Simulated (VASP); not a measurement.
# SnTeSe in VASP: notebook

Runs on SnTeSe. Level: PBE+D3(BJ). Tasks: single point.

All numbers are computed with VASP 6.6.1; they aren't measurements. Logs are shortened: lines on timing, memory, paths and dates and some standing lists are left out, and cuts for length are marked.

### 1 The cell of the first run

The cell holds a slab with vacuum, 3 atoms: a = 3.473 Å, b = 3.473 Å, c = 32.000 Å, α = 90.00°, β = 90.00°, γ = 120.00°.

### 2 Single point, PBE+D3(BJ)

INCAR reads:

```
SYSTEM = SnTeSe
PREC = Accurate ; ENCUT = 400
EDIFF = 1E-6 ; ISMEAR = 0
SIGMA = 0.1 ; LREAL = .False.
LASPH = .True. ; NELM = 120
ALGO = Normal ; ISIF = 2
LWAVE = .False. ; LCHARG = .False.
LDIPOL = .True. ; IDIPOL = 3
DIPOL = 0.5 0.5 0.500 ; GGA = PE
IVDW = 12 ; NBANDS = 20
GGA_COMPAT = .False. ; NELMDL = -8
```

KPOINTS reads:

```
regular mesh
0
Gamma
  6 6 1
  0 0 0
```

POSCAR reads:

```
SnTeSe
1.0
    3.4730578400      0.0000000000      0.0000000000
   -1.7365289200      3.0077563183      0.0000000000
    0.0000000000      0.0000000000     32.0000000000
Sn Se Te
1 1 1
Direct
    0.0000000000      0.0000000000      0.5000000000
    0.3333333333      0.6666666667      0.5509465998
    0.3333333333      0.6666666667      0.4490534002
```

Potentials or basis: VASP PAW PBE potentials, release 64 (Sn_d, Se, Te).

On the command line:

```
> cat potpaw_PBE.64/Sn_d/POTCAR potpaw_PBE.64/Se/POTCAR potpaw_PBE.64/Te/POTCAR > POTCAR
> mpirun -np 1 vasp_std > vasp.out
```

OUTCAR:

```text
SYSTEM = SnTeSe
   PREC = Accurate
   ENCUT = 400
   EDIFF = 1E-6
   ISMEAR = 0
   LREAL = .False.
   LASPH = .True.
   NELM = 120
   ISIF = 2
   GGA = PE
   IVDW = 12
   NELMDL = -8
 IVDW          = 12

 ion  position               nearest neighbor table
   1  0.000  0.000  0.500-   2 2.58   3 2.58   2 2.58   3 2.58   2 2.58   3 2.58
   2  0.333  0.667  0.551-   1 2.58   1 2.58   1 2.58
   3  0.333  0.667  0.449-   1 2.58   1 2.58   1 2.58

  LATTYP: Found a hexagonal cell.
 ALAT       =     3.4730578400
 C/A-ratio  =     9.2137826302

  Lattice vectors:

 A1 = (   3.4730578400,   0.0000000000,   0.0000000000)
 A2 = (  -1.7365289200,   3.0077563183,   0.0000000000)
 A3 = (   0.0000000000,   0.0000000000,  32.0000000000)

Analysis of symmetry for initial positions (statically):
=====================================================================
 Subroutine PRICEL returns:
 Original cell was already a primitive cell.

 Routine SETGRP: Setting up the symmetry group for a
 hexagonal supercell.

 Subroutine GETGRP returns: Found  6 space group operations
 (whereof  6 operations were pure point group operations)
 out of a pool of 24 trial point group operations.

The static configuration has the point symmetry C_3v.

Analysis of symmetry for dynamics (positions and initial velocities):
=====================================================================
 Subroutine PRICEL returns:
 Original cell was already a primitive cell.

 Routine SETGRP: Setting up the symmetry group for a
 hexagonal supercell.

 Subroutine GETGRP returns: Found  6 space group operations
 (whereof  6 operations were pure point group operations)
 out of a pool of 24 trial point group operations.

The dynamic configuration has the point symmetry C_3v.

 Subroutine INISYM returns: Found  6 space group operations
 (whereof  6 operations are pure point group operations),
 and found     1 'primitive' translations

----------------------------------------------------------------------------------------

                                     Primitive cell

  volume of cell :     334.2756

  direct lattice vectors                    reciprocal lattice vectors
     3.473057840  0.000000000  0.000000000     0.287930707  0.166236871  0.000000000
    -1.736528920  3.007756318  0.000000000     0.000000000  0.332473743  0.000000000
     0.000000000  0.000000000 32.000000000     0.000000000  0.000000000  0.031250000

  length of vectors
     3.473057840  3.473057840 32.000000000     0.332473743  0.332473743  0.031250000

  position of ions in fractional coordinates (direct lattice)
     0.000000000  0.000000000  0.500000000
     0.333333333  0.666666667  0.550946600
     0.333333333  0.666666667  0.449053400

  ion indices of the primitive-cell ions
   primitive index   ion index
                 1           1
                 2           2
                 3           3

----------------------------------------------------------------------------------------

 KPOINTS: regular mesh

Automatic generation of k-mesh.
 Grid dimensions read from file:
 generate k-points for:    6    6    1

 Generating k-lattice:

  Cartesian coordinates                     Fractional coordinates (reciprocal lattice)
     0.047988451  0.027706145  0.000000000     0.166666667  0.000000000  0.000000000
     0.000000000  0.055412290  0.000000000     0.000000000  0.166666667  0.000000000
     0.000000000  0.000000000  0.031250000     0.000000000  0.000000000  1.000000000

  Length of vectors
     0.055412290  0.055412290  0.031250000

  Shift w.r.t. Gamma in fractional coordinates (k-lattice)
     0.000000000  0.000000000  0.000000000

 Subroutine IBZKPT returns following result:
 ===========================================

 Found      7 irreducible k-points:

 Following reciprocal coordinates:
            Coordinates               Weight
  0.000000  0.000000  0.000000      1.000000
  0.166667 -0.000000  0.000000      6.000000
  0.333333  0.000000  0.000000      6.000000
  0.500000 -0.000000  0.000000      3.000000
  0.166667  0.166667  0.000000      6.000000
  0.333333  0.166667  0.000000     12.000000
  0.333333  0.333333  0.000000      2.000000
   k-points           NKPTS =      7   k-points in BZ     NKDIM =      7   number of bands    NBANDS=     20
   number of dos      NEDOS =    301   number of ions     NIONS =      3
   total plane-waves  NPLWV = 120960
   dimension x,y,z NGX =    24 NGY =   24 NGZ =  210
   dimension x,y,z NGXF=    48 NGYF=   48 NGZF=  420
   ions per type =               1   1   1
   NGX,Y,Z   is equivalent  to a cutoff of  11.49, 11.49, 10.91 a.u.
   NGXF,Y,Z  is equivalent  to a cutoff of  22.98, 22.98, 21.82 a.u.
 SYSTEM =  SnTeSe
   PREC   = accura    normal or accurate (medium, high low for compatibility)
   ISTART =      0    job   : 0-new  1-cont  2-samecut
   ICHARG =      2    charge: 1-file 2-atom 10-const
   ISPIN  =      1    spin polarized calculation?
   LNONCOLLINEAR =      F non collinear calculations
   LSORBIT =      F    spin-orbit coupling
   LASPH  =      T    aspherical Exc in radial PAW
   ENCUT  =  400.0 eV  29.40 Ry    5.42 a.u.   5.66  5.66 52.18*2*pi/ulx,y,z
   NELM   =    120;   NELMIN=  2; NELMDL= -8     # of ELM steps
   EDIFF  = 0.1E-05   stopping-criterion for ELM
   LREAL  =      F    real-space projection
   EDIFFG = 0.1E-04   stopping-criterion for IOM
   NSW    =      0    number of steps for IOM
   IBRION =     -1    ionic relax: 0-MD 1-quasi-New 2-CG
   NFREE  =      0    steps in history (QN), initial steepest desc. (CG)
   ISIF   =      2    stress and relaxation
   ISYM   =      2    0-nonsym 1-usesym 2-fastsym
   POTIM  = 0.5000    time-step for ionic-motion
   TEBEG  =    0.0;   TEEND  =   0.0 temperature during run
   PSTRESS=    0.0 pullay stress
   NELECT =      26.0000    total number of electrons
   NUPDOWN=      -1.0000    fix difference up-down
   EMIN   =  10.00;   EMAX   =-10.00  energy-range for DOS
   EFERMI =   0.00;   METHOD = LEGACY
   ISMEAR =     0;   SIGMA  =   0.10  broadening in eV -4-tet -1-fermi 0-gaus
   EFERMI_NEDOS =   21; number of points for ismear=-14 and -15
   IALGO  =     38    algorithm
   IMIX   =      4    mixing-type and parameters
     AMIX     =   0.40;   BMIX     =  1.00
     AMIX_MAG =   1.60;   BMIX_MAG =  1.00
  volume/ion in A,a.u.               =     111.43       751.93
  Fermi-wavevector in a.u.,A,eV,Ry     =   0.698819  1.320575  6.644369  0.488347
  Thomas-Fermi vector in A             =   1.782527
   LORBIT       =      0    0 simple, 1 ext, 2 COOP (PROOUT), +10 PAW based schemes
   GGA     = PE    functional components
   LHFCALC =     F    Hartree Fock is set to
   AEXX    =    0.0000 exact exchange contribution
   IVDW    =    12    specifies the selected vdW correction
   LEPSILON=     F    determine dielectric tensor
   LRPA    =     F    only Hartree local field effects (RPA)
 non-spin polarized calculation
 Gauss-broadening in eV      SIGMA  =   0.10
  energy-cutoff  :      400.00
  volume of cell :      334.28
 maximum number of plane-waves:      6091
 NGX is ok and might be reduce to    24
   NGX = 11   NGY = 11   NGZ =105

 number of electron      26.0000018 magnetization

 dipolmoment           0.000000      0.000000      0.048196 electrons x Angstroem

 Free energy of the ion-electron system (eV)
  ---------------------------------------------------
  ext. energy  EPLUGINS =         0.00000000
  ---------------------------------------------------
  free energy    TOTEN  =        -7.69064670 eV

  energy without entropy =       -7.68469967  energy(sigma->0) =       -7.68767318

 E-fermi :  -1.8488     XC(G=0):  -2.4887

 val. band max:       -1.9170804060   @ k =   0.1667  -0.0000   0.0000
 cond. band min:      -1.6036115113   @ k =   0.3333   0.1667   0.0000
 fundamental gap:      0.3134688947
 Fermi energy:        -1.8488217506

 k-point     1 :       0.0000    0.0000    0.0000
  band No.  band energies     occupation
      1     -24.5965      2.00000
      2     -24.5965      2.00000
      3     -24.4978      2.00000
      4     -24.4801      2.00000
      5     -24.4801      2.00000
      6     -18.1640      2.00000
[... 12 lines left out ...]
     19       2.5248      0.00000
     20       3.0807      0.00000

 k-point     2 :       0.1667   -0.0000    0.0000
  band No.  band energies     occupation
      1     -24.6126      2.00000
      2     -24.5642      2.00000
      3     -24.5163      2.00000
      4     -24.4851      2.00000
      5     -24.4766      2.00000
      6     -17.7351      2.00000
[... 12 lines left out ...]
     19       3.0288      0.00000
     20       3.5321      0.00000

 k-point     3 :       0.3333    0.0000    0.0000
  band No.  band energies     occupation
      1     -24.6503      2.00000
      2     -24.5832      2.00000
      3     -24.5133      2.00000
      4     -24.4807      2.00000
      5     -24.4322      2.00000
      6     -16.5649      2.00000
[... 12 lines left out ...]
     19       4.0771      0.00000
     20       4.2866      0.00000

 k-point     4 :       0.5000   -0.0000    0.0000
  band No.  band energies     occupation
      1     -24.6714      2.00000
      2     -24.6136      2.00000
      3     -24.5116      2.00000
      4     -24.4542      2.00000
      5     -24.4101      2.00000
      6     -15.6008      2.00000
[... 12 lines left out ...]
     19       4.6322      0.00000
     20       5.7637      0.00000

 k-point     5 :       0.1667    0.1667    0.0000
  band No.  band energies     occupation
      1     -24.6254      2.00000
      2     -24.5603      2.00000
      3     -24.5364      2.00000
      4     -24.4969      2.00000
      5     -24.4403      2.00000
      6     -16.9247      2.00000
[... 12 lines left out ...]
     19       3.8260      0.00000
     20       3.9307      0.00000

 k-point     6 :       0.3333    0.1667    0.0000
  band No.  band energies     occupation
      1     -24.6434      2.00000
      2     -24.5932      2.00000
      3     -24.5270      2.00000
      4     -24.4855      2.00000
      5     -24.4134      2.00000
      6     -15.6884      2.00000
[... 12 lines left out ...]
     19       4.8123      0.00000
     20       5.5542      0.00000

 k-point     7 :       0.3333    0.3333    0.0000
  band No.  band energies     occupation
      1     -24.6273      2.00000
      2     -24.5658      2.00000
      3     -24.5477      2.00000
      4     -24.5111      2.00000
      5     -24.4129      2.00000
      6     -15.1409      2.00000
[... 12 lines left out ...]
     19       6.3777      0.00000
     20       6.5148      0.00000

------------------------ aborting loop because EDIFF is reached ----------------------------------------

 vacuum level on the upper side and lower side of the slab       (xc-potential included)         0.401        -0.418

 Edisp (eV)   -1.07637

 E8    (eV) :    -0.5157

  FORCE on cell =-STRESS in cart. coord.  units (eV):
  Direction    XX          YY          ZZ          XY          YZ          ZX
  --------------------------------------------------------------------------------------
  -------------------------------------------------------------------------------------
  Total      14.68923    14.68923    16.07772     0.00000     0.00000     0.00000
  in kB      70.40522    70.40522    77.06027     0.00000     0.00000     0.00000
  external pressure =       72.62 kB  Pullay stress =        0.00 kB

 VOLUME and BASIS-vectors are now :
 -----------------------------------------------------------------------------
  energy-cutoff  :      400.00
  volume of cell :      334.28
      direct lattice vectors                 reciprocal lattice vectors
     3.473057840  0.000000000  0.000000000     0.287930707  0.166236871  0.000000000
    -1.736528920  3.007756318  0.000000000     0.000000000  0.332473743  0.000000000
     0.000000000  0.000000000 32.000000000     0.000000000  0.000000000  0.031250000

 POSITION                                       TOTAL-FORCE (eV/Angst)
 -----------------------------------------------------------------------------------
      0.00000      0.00000     16.00000         0.000000     -0.000000      3.919175
     -0.00000      2.00517     17.63029        -0.000000      0.000000      2.978972
     -0.00000      2.00517     14.36971         0.000000      0.000000     -6.898146
 -----------------------------------------------------------------------------------
    total drift:                                0.000000     -0.000000      0.000322

  FREE ENERGIE OF THE ION-ELECTRON SYSTEM (eV)
  ---------------------------------------------------
  free  energy   TOTEN  =        -8.7670150769 eV

  energy  without entropy=       -8.7610680469  energy(sigma->0) =       -8.76404156

 vacuum level on the upper side and lower side of the slab         3.150         2.315
```

Run time: 51 s. Hardware: 1 thread of AMD EPYC 7R13 (Zen 3), shared host; peak memory 0.33 GiB.

What came out:

```yaml
Free_energy: -8.7670 eV
Largest_force: 6.898 eV/Å
Band_gap_on_the_k_mesh: zero (bands 13 and 14 overlap by 1.10 eV)
Dispersion_energy_per_atom: -0.359 eV
```

Forces on the atoms (eV/Å):
```
Sn   0.000  0.000  3.919
Se   0.000  0.000  2.979
Te   0.000  0.000 -6.898
```

Caveat: spin-orbit coupling is left out, which moves the levels of the heavy elements.

### 3 Single point, PBE+D3(BJ)

INCAR reads:

```
ALGO     = Normal         # electronic algorithm
DIPOL    = 0.5 0.5 0.500
EDIFF    = 1E-6           # SCF threshold, eV
ENCUT    = 400            # plane-wave cutoff, eV
GGA      = PE             # functional
GGA_COMPAT= F            
IDIPOL   = 3            
ISIF     = 2              # what is computed and relaxed
ISMEAR   = 0              # smearing method
IVDW     = 12             # dispersion correction
LASPH    = T              # aspherical terms in the spheres
LCHARG   = F              # write CHGCAR
LDIPOL   = T            
LREAL    = F              # projectors in reciprocal space
LWAVE    = F              # write WAVECAR
NBANDS   = 20             # bands
NELM     = 120            # most SCF steps
NELMDL   = -8           
PREC     = Accurate       # precision mode
SIGMA    = 0.1            # smearing width, eV
```

KPOINTS reads:

```
k-points
0
Gamma
  6 6 1
```

POSCAR is that of step 2.

Potentials or basis: VASP PAW PBE potentials, release 64 (Sn_d, Se, Te).

On the command line:

```
> cat potpaw_PBE.64/Sn_d/POTCAR potpaw_PBE.64/Se/POTCAR potpaw_PBE.64/Te/POTCAR > POTCAR
> mpirun -np 1 vasp_std > vasp.out
```

Run time: 50 s. Hardware: 1 thread of AMD EPYC 7R13 (Zen 3), shared host; peak memory 0.33 GiB.

The run converged. Its results:

```yaml
Free_energy: -8.7670 eV
Largest_force: 6.898 eV/Å
Band_gap_on_the_k_mesh: zero (bands 13 and 14 overlap by 1.10 eV)
Dispersion_energy_per_atom: -0.359 eV
```

Forces on the atoms (eV/Å):
```
Sn   0.000  0.000  3.919
Se   0.000  0.000  2.979
Te   0.000  0.000 -6.898
```

Levels at points of the mesh, in eV from the Fermi level:
| k point | band 11 | band 12 | band 13 | band 14 | band 15 | band 16 |
| --- | --- | --- | --- | --- | --- | --- |
| (0.00, 0.00, 0.00) | -1.05 | 0.43 | 0.43 | 1.28 | 3.46 | 3.77 |
| (0.50, 0.00, 0.00) | -3.50 | -1.08 | -1.03 | -0.67 | 1.27 | 3.14 |

Caveat: spin-orbit coupling is left out, which moves the levels of the heavy elements.

### 4 Single point, PBE+D3(BJ)

This run uses another cell than the first one.

INCAR reads:

```
PREC     = Accurate       # precision mode
ENCUT    = 400            # plane-wave cutoff, eV
EDIFF    = 1E-6           # SCF threshold, eV
ISMEAR   = 0              # smearing method
SIGMA    = 0.1            # smearing width, eV
LREAL    = False          # projectors in reciprocal space
LASPH    = True           # aspherical terms in the spheres
NELM     = 120            # most SCF steps
ALGO     = Normal         # electronic algorithm
ISIF     = 2              # what is computed and relaxed
LWAVE    = False          # write WAVECAR
LCHARG   = False          # write CHGCAR
LDIPOL   = True         
IDIPOL   = 3            
DIPOL    = 0.5 0.5 0.500
GGA      = PE             # functional
IVDW     = 12             # dispersion correction
NBANDS   = 20             # bands
GGA_COMPAT= False        
NELMDL   = -8
```

KPOINTS reads:

```
Automatic mesh
0
Gamma
  6 6 1
```

POSCAR reads:

```
SnTeSe
1.0
    3.6790427128      0.0000000000      0.0000000000
   -1.8395213564      3.1861444509      0.0000000000
    0.0000000000      0.0000000000     32.0000000000
Sn Se Te
1 1 1
Direct
    0.0000000000      0.0000000000      0.5076796408
    0.3333333333      0.6666666667      0.5602799932
    0.3333333333      0.6666666667      0.4320403659
```

On the command line:

```
> cat potpaw_PBE.64/Sn_d/POTCAR potpaw_PBE.64/Se/POTCAR potpaw_PBE.64/Te/POTCAR > POTCAR
> mpirun -np 1 vasp_std > vasp.out
```

Run time: 54 s. Hardware: 1 thread of AMD EPYC 7R13 (Zen 3), shared host; peak memory 0.31 GiB.

It converged, with:

| Item | Value |
| --- | --- |
| Free energy | -11.2692 eV |
| Largest force | 0.020 eV/Å |
| Band gap on the k mesh | zero (bands 13 and 14 overlap by 1.93 eV) |
| Dispersion energy per atom | -0.288 eV |

Forces on the atoms (eV/Å):
```
Sn   0.000  0.000 -0.018
Se   0.000  0.000  0.020
Te   0.000  0.000 -0.001
```

Levels at points of the mesh, in eV from the Fermi level:
| k point | band 10 | band 11 | band 12 | band 13 | band 14 | band 15 | band 16 | band 17 |
| --- | --- | --- | --- | --- | --- | --- | --- | --- |
| (0.00, 0.00, 0.00) | -0.35 | -0.35 | 0.55 | 1.59 | 1.59 | 3.62 | 4.73 | 4.73 |
| (0.50, 0.00, 0.00) | -3.87 | -1.75 | -1.17 | -0.73 | 0.12 | 2.05 | 3.65 | 4.52 |

Caveat: spin-orbit coupling is left out, which moves the levels of the heavy elements.

### 5 Single point, PBE+D3(BJ)

This run uses another cell than the first one.

INCAR reads:

```
SYSTEM = SnTeSe
ALGO     = Normal         ! electronic algorithm
DIPOL    = 0.5 0.5 0.292
EDIFF    = 1E-6           ! SCF threshold, eV
ENCUT    = 400            ! plane-wave cutoff, eV
GGA      = PE             ! functional
GGA_COMPAT= .FALSE.      
IDIPOL   = 3            
ISIF     = 2              ! what is computed and relaxed
ISMEAR   = 0              ! smearing method
IVDW     = 12             ! dispersion correction
LASPH    = .TRUE.         ! aspherical terms in the spheres
LCHARG   = .FALSE.        ! write CHGCAR
LDIPOL   = .TRUE.       
LREAL    = .FALSE.        ! projectors in reciprocal space
LWAVE    = .FALSE.        ! write WAVECAR
NBANDS   = 20             ! bands
NELM     = 120            ! most SCF steps
NELMDL   = -8           
PREC     = Accurate       ! precision mode
SIGMA    = 0.1            ! smearing width, eV
```

KPOINTS reads:

```
k-points
0
G
  9 9 1
  0 0 0
```

POSCAR reads:

```
SnTeSe
1.0
    3.6874454893      0.0000000000      0.0000000000
   -1.8437227446      3.1934214688      0.0000000000
    0.0000000000      0.0000000000     21.0779514953
Sn Se Te
1 1 1
Direct
    0.0000000000      0.0000000000      0.3033147196
    0.3333333333      0.6666666667      0.3832417727
    0.3333333333      0.6666666667      0.1897717623
```

On the command line:

```
> cat potpaw_PBE.64/Sn_d/POTCAR potpaw_PBE.64/Se/POTCAR potpaw_PBE.64/Te/POTCAR > POTCAR
> mpirun -np 1 vasp_std > vasp.out
```

Wall time 58 s (1 thread of AMD EPYC 7R13 (Zen 3), shared host); peak memory 0.26 GiB.

Results (log left out):

- Free energy: -11.2891 eV
- Largest force: 0.020 eV/Å
- Band gap on the k mesh: zero (bands 13 and 14 overlap by 1.95 eV)
- Dispersion energy per atom: -0.288 eV

Forces in eV/Å, atoms in the order of the input:
```
Sn   0.000  0.000  0.005
Se   0.000  0.000  0.015
Te   0.000  0.000 -0.020
```

Levels at points of the mesh, in eV from the Fermi level:
```tsv
k point	band 10	band 11	band 12	band 13	band 14	band 15	band 16	band 17
(0.00, 0.00, 0.00)	-0.45	-0.45	0.50	1.46	1.46	3.54	4.60	4.60
```

Caveat: spin-orbit coupling is left out, which moves the levels of the heavy elements.

### 6 The runs side by side

| cell | k mesh | gap on the mesh (eV) | largest force (eV/Å) |
| --- | --- | --- | --- |
| a = 3.473, b = 3.473, c = 32.000 Å, angles 90.0, 90.0, 120.0°, 3 atoms, atomic positions A | 6 × 6 × 1 | none | 6.90 |
| a = 3.679, b = 3.679, c = 32.000 Å, angles 90.0, 90.0, 120.0°, 3 atoms, atomic positions B | 6 × 6 × 1 | none | 0.02 |
| a = 3.687, b = 3.687, c = 21.078 Å, angles 90.0, 90.0, 120.0°, 3 atoms, atomic positions C | 9 × 9 × 1 | none | 0.02 |

Alike in all rows: task single point; level PBE+D3(BJ); potentials or basis VASP PAW PBE potentials, release 64 (Sn_d, Se, Te); no spin polarisation; cutoff (eV) 400; smearing gaussian 0.1 eV.

Caveats: spin-orbit coupling is left out, which moves the levels of the heavy elements.

Absolute energies hang on the potentials; compare differences alone.
